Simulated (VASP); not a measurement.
# Fe: single point with PBE

Fe:

```xyz
1
Lattice="2.1267 0.0000 0.0000 -1.0633 1.8418 0.0000 0.0000 0.0000 1.9418" Properties=species:S:1:pos:R:3 pbc="T T T"
Fe    0.0000    0.0000    0.0000
```

This isn't the form of Fe at room conditions, which is bcc.

- Program: VASP 6.6.1
- Task: single point
- Functional: PBE
- Potentials or basis: VASP PAW PBE potentials, release 64 (Fe_sv)
- Cutoff: 690 eV
- k mesh: 18 × 18 × 16
- Occupations: fermi-dirac, width 0.08 eV
- Spin: collinear spin, ferromagnetic start
- Starting moments: [2.5] μB

| Quantity | Value |
| --- | --- |
| Pressure | 200.8 GPa |
| Band gap on the k mesh | zero (filled and empty bands overlap) |
| Net moment | 0.00 μB per cell |
| Valence electrons inside the program's atomic spheres | Fe 14.28 |

Stress tensor (GPa, compression positive):
```
201.18   0.00   0.00
  0.00 201.18   0.00
  0.00   0.00 200.04
```

Levels at points of the mesh, in eV from the Fermi level:
Spin up:
| k point | band 5 | band 6 | band 7 | band 8 | band 9 | band 10 | band 11 | band 12 |
| --- | --- | --- | --- | --- | --- | --- | --- | --- |
| (0.00, 0.00, 0.00) | -10.75 | -6.49 | -2.66 | -2.66 | 1.89 | 1.89 | 24.01 | 27.44 |
| (0.50, 0.00, 0.00) | -7.37 | -5.10 | -0.53 | -0.43 | 1.40 | 2.03 | 11.01 | 21.56 |
| (0.00, 0.00, 0.50) | -5.27 | -1.74 | -1.74 | -1.63 | -1.26 | -1.26 | 10.56 | 31.01 |
| (0.50, 0.00, 0.50) | -8.29 | -5.13 | -2.46 | 2.33 | 3.49 | 9.58 | 10.30 | 17.89 |
Spin down:
| k point | band 5 | band 6 | band 7 | band 8 | band 9 | band 10 | band 11 | band 12 |
| --- | --- | --- | --- | --- | --- | --- | --- | --- |
| (0.00, 0.00, 0.00) | -10.75 | -6.49 | -2.66 | -2.66 | 1.89 | 1.89 | 24.01 | 27.44 |
| (0.50, 0.00, 0.00) | -7.37 | -5.10 | -0.53 | -0.43 | 1.40 | 2.03 | 11.01 | 21.56 |
| (0.00, 0.00, 0.50) | -5.27 | -1.74 | -1.74 | -1.63 | -1.26 | -1.26 | 10.56 | 31.01 |
| (0.50, 0.00, 0.50) | -8.29 | -5.12 | -2.46 | 2.33 | 3.49 | 9.58 | 10.30 | 17.89 |

Run time: 71 s on 1 thread of AMD EPYC 9R45 96-Core Processor (Zen 5), with other jobs on the host, peak memory 0.17 GiB.

Caveat: atoms lie so close that the PAW spheres overlap strongly, which falsifies energies and pressures; the cell stands under pressure; the moments typed at the start vanished in this run.
